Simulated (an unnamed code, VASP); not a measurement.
# Two plane-wave programs on Nb

Contents of INCAR:

```
ALGO     = Normal         # electronic algorithm
EDIFF    = 1E-6           # SCF threshold, eV
ENCUT    = 500            # plane-wave cutoff, eV
GGA      = PS             # functional
GGA_COMPAT= F            
ISIF     = 2              # what is computed and relaxed
ISMEAR   = 0              # smearing method
LASPH    = T              # aspherical terms in the spheres
LCHARG   = T              # write CHGCAR
LELF     = T              # ELF
LREAL    = F              # projectors in reciprocal space
LVHAR    = T            
LWAVE    = F              # write WAVECAR
NBANDS   = 12             # bands
NELM     = 120            # most SCF steps
PREC     = Accurate       # precision mode
SIGMA    = 0.1            # smearing width, eV
```

Contents of KPOINTS:

```
k-points
0
Gamma
  9 9 9
```

File POSCAR:

```
Nb
1.0
    1.5776826217      0.9108754863      2.0373075429
   -1.5776826217      0.9108754863      2.0373075429
    0.0000000000     -1.8217509726      2.0373075429
Nb
1
Direct
    0.0000000000      0.0000000000      0.0000000000
```

Input for the unnamed code:

```yaml
crystal:
  lattice:
    - [1.5776826217, 0.9108754863, 2.0373075429]
    - [-1.5776826217, 0.9108754863, 2.0373075429]
    - [0.0, -1.8217509726, 2.0373075429]
  atoms:
    - { symbol: Nb, position: [0.0, 0.0, 0.0] }
basis:
  ecutwfc: 420
kpoints:
  mp_grid: { grid: [9, 9, 9] }
hamiltonian:
  xc: pbesol
scf:
  occupations: { method: gaussian, width: 0.1 }
  lower_state_search: "off"
output:
  forces: true
  stress: true
  eigenvalues: true
```

Alike in both runs: task single point; functional PBEsol; k mesh 9 × 9 × 9; occupations gaussian, width 0.1 eV; no spin polarisation.

|  | VASP | unnamed code |
| --- | --- | --- |
| version | VASP 6.6.1 | unnamed code |
| potentials or method | VASP PAW PBE potentials, release 64 (Nb_sv), cutoff 500 eV | scalar-relativistic, plane waves, PAW |
| valence electrons in the cell | 13 | 13 |

```csv
,VASP,unnamed code,unnamed code less VASP
gap on the k mesh at the Fermi level (eV),none,none,-
pressure (GPa),4.4,4.6,+0.28
"traceless stress, the component that is largest in VASP (GPa)",6.53,6.45,-0.078
```

VASP's potentials were made for PBE, not for PBEsol. A gap of «none» marks a metal or a gap that the smearing closes. With one functional, cell and mesh, what is left measures potentials, basis and numerics.
